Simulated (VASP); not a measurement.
Write the native input for VASP 6.6.1 that does the following.

| Quantity | Value |
| --- | --- |
| Task | single point |
| Functional | revPBE |
| Potentials or basis | VASP PAW PBE potentials, release 64 (B, N) |
| Cutoff | 520 eV |
| k mesh | 12 × 12 × 1 |
| Occupations | fermi-dirac, width 0.05 eV |
| Spin | no spin polarisation |
| Dipole correction | yes |
| Further INCAR settings | ALGO = Normal; EDIFF = 1e-06; NBANDS = 26 |

The structure of BN lies in POSCAR:

```
BN
1.0
    2.5039917043      0.0000000000      0.0000000000
   -1.2519958521      2.1685204268      0.0000000000
    0.0000000000      0.0000000000     24.9918000000
B N
4 4
Direct
    0.6666666667      0.3333333334      0.3000984323
    0.3333333333      0.6666666666      0.4333661441
    0.6666666667      0.3333333334      0.5666338559
    0.3333333333      0.6666666666      0.6999015677
    0.3333333333      0.6666666666      0.3000984323
    0.6666666667      0.3333333334      0.4333661441
    0.3333333333      0.6666666666      0.5666338559
    0.6666666667      0.3333333334      0.6999015677
```

These files were run (other wordings do the same):

INCAR

```
ALGO = Normal
DIPOL = 0.5 0.5 0.500
EDIFF = 1E-6
ENCUT = 520
GGA = RE
IDIPOL = 3
ISIF = 2
ISMEAR = -1
LASPH = True
LCHARG = True
LDIPOL = True
LELF = True
LREAL = False
LVACPOTAV = True
LVHAR = True
LWAVE = False
NBANDS = 26
NELM = 80
PREC = Accurate
SIGMA = 0.05
```

KPOINTS

```
k-points
0
Gamma
  12 12 1
```

Potentials or basis: VASP PAW PBE potentials, release 64 (B, N).

The run is started by

```bash
$ cat potpaw_PBE.64/B/POTCAR potpaw_PBE.64/N/POTCAR > POTCAR
$ mpirun -np 1 vasp_std > vasp.out
```

It gave:

- Largest force: 0.088 eV/Å
- Band gap on the k mesh: 4.42 eV (least direct gap 4.73 eV)

Caveat: the PAW data sets were made with another functional, which shifts forces and pressure a little.

Run time: 60 s on 1 thread of Intel(R) Xeon(R) 6975P-C (Granite Rapids), with other jobs on the host, peak memory 0.26 GiB.
